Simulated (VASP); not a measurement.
# In2S (Fd-3m) in VASP: single point with PBE

Aim: the single point of In2S with PBE.

Everything below comes from runs of VASP 6.6.1. Logs are shortened: lines on timing, memory, paths and dates and some standing lists are left out, and cuts for length are marked.

## (1) The cell of the first run

Symmetry: Fd-3m, No. 227, cubic system. The conventional cell has a = 8.606 Å, b = 8.606 Å, c = 8.606 Å, α = 90.00°, β = 90.00°, γ = 90.00°. In (site symmetry -3m) has 6 In at 3.04 Å and 6 S at 3.57 Å within 4.0 Å. S (site symmetry -43m) has 12 In at 3.57 Å and 4 S at 3.73 Å within 4.7 Å.

The cell was generated, and may not be a known phase.

## (2) Single point, PBE

The input, INCAR:

```
PREC = Accurate
ENCUT = 500
EDIFF = 1E-6
ISMEAR = 0
SIGMA = 0.15
LREAL = F
LASPH = T
NELM = 120
ALGO = Normal
ISIF = 2
LWAVE = F
LCHARG = T
GGA = PE
LELF = T
LVHAR = T
NBANDS = 41
GGA_COMPAT = F
```

The input, KPOINTS:

```
regular mesh
0
Gamma
  3 3 3
```

The input, POSCAR:

```
In2S
1.0
    0.0000000000      4.3029299197      4.3029299197
    4.3029299197      0.0000000000      4.3029299197
    4.3029299197      4.3029299197      0.0000000000
In S
4 2
Direct
    0.6250000000      0.6250000000      0.6250000000
    0.1250000000      0.6250000000      0.6250000000
    0.6250000000      0.6250000000      0.1250000000
    0.6250000000      0.1250000000      0.6250000000
    0.0000000000      0.0000000000      0.0000000000
    0.2500000000      0.2500000000      0.2500000000
```

Potentials or basis: VASP PAW PBE potentials, release 64 (In_d, S).

On the command line:

```
> cat potpaw_PBE.64/In_d/POTCAR potpaw_PBE.64/S/POTCAR > POTCAR
> mpirun -np 1 vasp_std > vasp.out
```

OUTCAR:

```text
PREC = Accurate
   ENCUT = 500
   EDIFF = 1E-6
   ISMEAR = 0
   LREAL = F
   LASPH = T
   NELM = 120
   ISIF = 2
   GGA = PE

 ion  position               nearest neighbor table
   1  0.625  0.625  0.625-   2 3.04   3 3.04   4 3.04   3 3.04   4 3.04   2 3.04
   2  0.125  0.625  0.625-   1 3.04   3 3.04   4 3.04   1 3.04   3 3.04   4 3.04
   3  0.625  0.625  0.125-   1 3.04   1 3.04   2 3.04   4 3.04   4 3.04   2 3.04
   4  0.625  0.125  0.625-   1 3.04   3 3.04   1 3.04   2 3.04   3 3.04   2 3.04
   5  0.000  0.000  0.000-
   6  0.250  0.250  0.250-

  LATTYP: Found a face centered cubic cell.
 ALAT       =     8.6058598394

  Lattice vectors:

 A1 = (   0.0000000000,   4.3029299197,   4.3029299197)
 A2 = (   4.3029299197,   0.0000000000,   4.3029299197)
 A3 = (   4.3029299197,   4.3029299197,   0.0000000000)

Analysis of symmetry for initial positions (statically):
=====================================================================
 Subroutine PRICEL returns:
 Original cell was already a primitive cell.

 Routine SETGRP: Setting up the symmetry group for a
 face centered cubic supercell.

 Subroutine GETGRP returns: Found 48 space group operations
 (whereof 24 operations were pure point group operations)
 out of a pool of 48 trial point group operations.

The static configuration has the point symmetry T_d .
 The point group associated with its full space group is O_h .

Analysis of symmetry for dynamics (positions and initial velocities):
=====================================================================
 Subroutine PRICEL returns:
 Original cell was already a primitive cell.

 Routine SETGRP: Setting up the symmetry group for a
 face centered cubic supercell.

 Subroutine GETGRP returns: Found 48 space group operations
 (whereof 24 operations were pure point group operations)
 out of a pool of 48 trial point group operations.

The dynamic configuration has the point symmetry T_d .
 The point group associated with its full space group is O_h .

 Subroutine INISYM returns: Found 48 space group operations
 (whereof 24 operations are pure point group operations),
 and found     1 'primitive' translations

----------------------------------------------------------------------------------------

                                     Primitive cell

  volume of cell :     159.3393

  direct lattice vectors                    reciprocal lattice vectors
     0.000000000  4.302929920  4.302929920    -0.116199894  0.116199894  0.116199894
     4.302929920  0.000000000  4.302929920     0.116199894 -0.116199894  0.116199894
     4.302929920  4.302929920  0.000000000     0.116199894  0.116199894 -0.116199894

  length of vectors
     6.085261850  6.085261850  6.085261850     0.201264120  0.201264120  0.201264120

  position of ions in fractional coordinates (direct lattice)
     0.625000000  0.625000000  0.625000000
     0.125000000  0.625000000  0.625000000
     0.625000000  0.625000000  0.125000000
     0.625000000  0.125000000  0.625000000
     0.000000000  0.000000000  0.000000000
     0.250000000  0.250000000  0.250000000

  ion indices of the primitive-cell ions
   primitive index   ion index
                 1           1
                 2           2
                 3           3
                 4           4
                 5           5
                 6           6

----------------------------------------------------------------------------------------

 KPOINTS: regular mesh

Automatic generation of k-mesh.
 Grid dimensions read from file:
 generate k-points for:    3    3    3

 Generating k-lattice:

  Cartesian coordinates                     Fractional coordinates (reciprocal lattice)
    -0.038733298  0.038733298  0.038733298     0.333333333  0.000000000  0.000000000
     0.038733298 -0.038733298  0.038733298     0.000000000  0.333333333  0.000000000
     0.038733298  0.038733298 -0.038733298     0.000000000  0.000000000  0.333333333

  Length of vectors
     0.067088040  0.067088040  0.067088040

  Shift w.r.t. Gamma in fractional coordinates (k-lattice)
     0.000000000  0.000000000  0.000000000

 Subroutine IBZKPT returns following result:
 ===========================================

 Found      4 irreducible k-points:

 Following reciprocal coordinates:
            Coordinates               Weight
  0.000000  0.000000  0.000000      1.000000
  0.333333  0.000000  0.000000      8.000000
  0.333333  0.333333  0.000000      6.000000
 -0.333333  0.333333  0.000000     12.000000
   k-points           NKPTS =      4   k-points in BZ     NKDIM =      4   number of bands    NBANDS=     41
   number of dos      NEDOS =    301   number of ions     NIONS =      6
   total plane-waves  NPLWV = 110592
   dimension x,y,z NGX =    48 NGY =   48 NGZ =   48
   dimension x,y,z NGXF=    96 NGYF=   96 NGZF=   96
   ions per type =               4   2
   NGX,Y,Z   is equivalent  to a cutoff of  13.11, 13.11, 13.11 a.u.
   NGXF,Y,Z  is equivalent  to a cutoff of  26.23, 26.23, 26.23 a.u.
 SYSTEM =  unknown system
   PREC   = accura    normal or accurate (medium, high low for compatibility)
   ISTART =      0    job   : 0-new  1-cont  2-samecut
   ICHARG =      2    charge: 1-file 2-atom 10-const
   ISPIN  =      1    spin polarized calculation?
   LNONCOLLINEAR =      F non collinear calculations
   LSORBIT =      F    spin-orbit coupling
   LASPH  =      T    aspherical Exc in radial PAW
   ENCUT  =  500.0 eV  36.75 Ry    6.06 a.u.  11.09 11.09 11.09*2*pi/ulx,y,z
   NELM   =    120;   NELMIN=  2; NELMDL= -5     # of ELM steps
   EDIFF  = 0.1E-05   stopping-criterion for ELM
   LREAL  =      F    real-space projection
   EDIFFG = 0.1E-04   stopping-criterion for IOM
   NSW    =      0    number of steps for IOM
   IBRION =     -1    ionic relax: 0-MD 1-quasi-New 2-CG
   NFREE  =      0    steps in history (QN), initial steepest desc. (CG)
   ISIF   =      2    stress and relaxation
   ISYM   =      2    0-nonsym 1-usesym 2-fastsym
   POTIM  = 0.5000    time-step for ionic-motion
   TEBEG  =    0.0;   TEEND  =   0.0 temperature during run
   PSTRESS=    0.0 pullay stress
   NELECT =      64.0000    total number of electrons
   NUPDOWN=      -1.0000    fix difference up-down
   EMIN   =  10.00;   EMAX   =-10.00  energy-range for DOS
   EFERMI =   0.00;   METHOD = LEGACY
   ISMEAR =     0;   SIGMA  =   0.15  broadening in eV -4-tet -1-fermi 0-gaus
   EFERMI_NEDOS =   21; number of points for ismear=-14 and -15
   IALGO  =     38    algorithm
   IMIX   =      4    mixing-type and parameters
     AMIX     =   0.40;   BMIX     =  1.00
     AMIX_MAG =   1.60;   BMIX_MAG =  1.00
  volume/ion in A,a.u.               =      26.56       179.21
  Fermi-wavevector in a.u.,A,eV,Ry     =   1.207890  2.282580 19.850861  1.458997
  Thomas-Fermi vector in A             =   2.343514
   LORBIT       =      0    0 simple, 1 ext, 2 COOP (PROOUT), +10 PAW based schemes
   GGA     = PE    functional components
   LHFCALC =     F    Hartree Fock is set to
   AEXX    =    0.0000 exact exchange contribution
   IVDW    =     0    specifies the selected vdW correction
   LEPSILON=     F    determine dielectric tensor
   LRPA    =     F    only Hartree local field effects (RPA)
 non-spin polarized calculation
 Gauss-broadening in eV      SIGMA  =   0.15
  energy-cutoff  :      500.00
  volume of cell :      159.34
 maximum number of plane-waves:      4056
 NGX is ok and might be reduce to    48

 number of electron      63.9999983 magnetization

 Free energy of the ion-electron system (eV)
  ---------------------------------------------------
  ext. energy  EPLUGINS =         0.00000000
  ---------------------------------------------------
  free energy    TOTEN  =       -16.52599886 eV

  energy without entropy =      -16.44099977  energy(sigma->0) =      -16.48349932

 E-fermi :   5.0602     XC(G=0):  -9.6304

 val. band max:        4.9750453668   @ k =  -0.3333   0.3333   0.0000
 cond. band min:       5.0801365568   @ k =   0.3333   0.3333   0.0000
 fundamental gap:      0.1050911900
 Fermi energy:         5.0602279144

 k-point     1 :       0.0000    0.0000    0.0000
  band No.  band energies     occupation
      1      -9.9833      2.00000
      2      -9.7289      2.00000
      3      -9.7289      2.00000
      4      -9.7289      2.00000
      5      -9.6882      2.00000
      6      -9.6882      2.00000
[... 33 lines left out ...]
     40      13.8693      0.00000
     41      13.8693      0.00000

 k-point     2 :       0.3333    0.0000    0.0000
  band No.  band energies     occupation
      1      -9.8755      2.00000
      2      -9.6952      2.00000
      3      -9.6952      2.00000
      4      -9.6707      2.00000
      5      -9.5485      2.00000
      6      -9.5485      2.00000
[... 33 lines left out ...]
     40      10.9046      0.00000
     41      11.7978      0.00000

 k-point     3 :       0.3333    0.3333    0.0000
  band No.  band energies     occupation
      1      -9.8104      2.00000
      2      -9.7106      2.00000
      3      -9.6496      2.00000
      4      -9.5853      2.00000
      5      -9.5853      2.00000
      6      -9.5206      2.00000
[... 33 lines left out ...]
     40      11.2064      0.00000
     41      11.4025      0.00000

 k-point     4 :      -0.3333    0.3333    0.0000
  band No.  band energies     occupation
      1      -9.7542      2.00000
      2      -9.6429      2.00000
      3      -9.6268      2.00000
      4      -9.5649      2.00000
      5      -9.5554      2.00000
      6      -9.4937      2.00000
[... 33 lines left out ...]
     40      10.8609      0.00000
     41      10.9731      0.00000

------------------------ aborting loop because EDIFF is reached ----------------------------------------

  FORCE on cell =-STRESS in cart. coord.  units (eV):
  Direction    XX          YY          ZZ          XY          YZ          ZX
  --------------------------------------------------------------------------------------
  -------------------------------------------------------------------------------------
  Total        0.1678601      0.1678601      0.1678601      0.0000000      0.0000000      0.0000000
  in kB        1.6878551      1.6878551      1.6878551      0.0000000      0.0000000      0.0000000
  external PRESSURE =       1.6878551 kB  Pullay stress =       0.0000000 kB

 VOLUME and BASIS-vectors are now :
 -----------------------------------------------------------------------------
  energy-cutoff  :      500.00
  volume of cell :      159.34
      direct lattice vectors                 reciprocal lattice vectors
     0.000000000  4.302929920  4.302929920    -0.116199894  0.116199894  0.116199894
     4.302929920  0.000000000  4.302929920     0.116199894 -0.116199894  0.116199894
     4.302929920  4.302929920  0.000000000     0.116199894  0.116199894 -0.116199894

 POSITION                                       TOTAL-FORCE (eV/Angst)
 -----------------------------------------------------------------------------------
      5.37866      5.37866      5.37866         0.000000     -0.000000      0.000000
      5.37866      3.22720      3.22720         0.000000     -0.000000      0.000000
      3.22720      3.22720      5.37866         0.000000     -0.000000      0.000000
      3.22720      5.37866      3.22720         0.000000     -0.000000      0.000000
      0.00000      0.00000      0.00000         0.000000      0.000000      0.000000
      2.15146      2.15146      2.15146        -0.000000     -0.000000     -0.000000
 -----------------------------------------------------------------------------------
    total drift:                                0.000000      0.000000      0.000000

  FREE ENERGIE OF THE ION-ELECTRON SYSTEM (eV)
  ---------------------------------------------------
  free  energy   TOTEN  =       -16.5259988632 eV

  energy  without entropy=      -16.4409997685  energy(sigma->0) =      -16.48349932
```

It took 70 s on 1 thread of Intel Xeon (Emerald Rapids), shared host; peak memory 0.31 GiB.

What came out:

```
Free energy            : -16.5260 eV
Pressure               : 0.2 GPa
Band gap on the k mesh : zero (bands 32 and 33 overlap by 1.10 eV)
```

Levels at points of the mesh, in eV from the Fermi level:
```tsv
k point	band 30	band 31	band 32	band 33	band 34	band 35
(0.00, 0.00, 0.00)	-2.17	-1.19	-1.19	-1.19	1.03	1.03
```

Caveat: the k points lie up to 0.42 Å⁻¹ apart, too coarse for converged energies and pressures of a metal; spin-orbit coupling is left out, which moves the levels of the heavy elements.

The gap in the log of VASP goes by the Fermi energy; the results here count the filled bands.